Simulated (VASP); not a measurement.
The system is HfIn4SiO6.

```xyz
12
Lattice="3.2302 -5.5777 -0.0247 3.2302 5.5777 -0.0247 -1.4907 0.0000 6.3203" Properties=species:S:1:pos:R:3 pbc="T T T"
Hf    0.6440    0.0000    0.0526
In    4.1040   -1.7301    0.0202
In    4.1040    1.7301    0.0202
In    1.7482   -1.8121    3.0400
In    1.7482    1.8121    3.0400
Si    4.8557    0.0000    2.7718
O     4.0293   -1.3765    2.3731
O     4.0293    1.3765    2.3731
O    -0.2525    0.0000    1.8631
O     5.2892    0.0000    4.3477
O     1.7422   -1.5806    0.4557
O     1.7422    1.5806    0.4557
```

Base run:

* Program: VASP 6.6.1
* Functional: BLYP
* Potentials or basis: VASP PAW PBE potentials, release 64 (Hf_pv, In_d, Si, O)
* Cutoff: 520 eV
* k mesh: 5 × 5 × 4
* Occupations: fermi-dirac, width 0.05 eV
* Spin: no spin polarisation

Its results: band gap on the k mesh 0.82 eV (least direct gap 1.07 eV); pressure 2.9 GPa; largest force 0.161 eV/Å.

**Question.** The run is repeated on the same cell with these changes: functional from BLYP to PBE; further incar settings from ALGO = Normal; EDIFF = 1e-06; NBANDS = 63 to ALGO = Normal; EDIFF = 1e-08; NBANDS = 63. What comes out?

**Answer.** Band gap on the k mesh 0.63 eV (least direct gap 0.89 eV); pressure -0.3 GPa; largest force 0.192 eV/Å.

Caveats: spin-orbit coupling is left out, which moves the levels of the heavy elements; the PAW data sets were made with another functional, which shifts forces and pressure a little (at least some runs); semilocal functionals underestimate gaps, and a narrow one can read as zero (at least some runs).

A k mesh can miss the band edges.

Of two timed runs behind this (inputs of 12 atoms), the shorter needed 12 min of wall time and the longer 28 min, on one MPI rank of Intel Xeon Platinum 8259CL (Skylake/Cascade Lake) or virtual AMD Turin. For example: BLYP single point, 12 min. Launch command: `mpirun -np 1 vasp_std > vasp.out`. The hosts were shared with other jobs, which can slow a run.
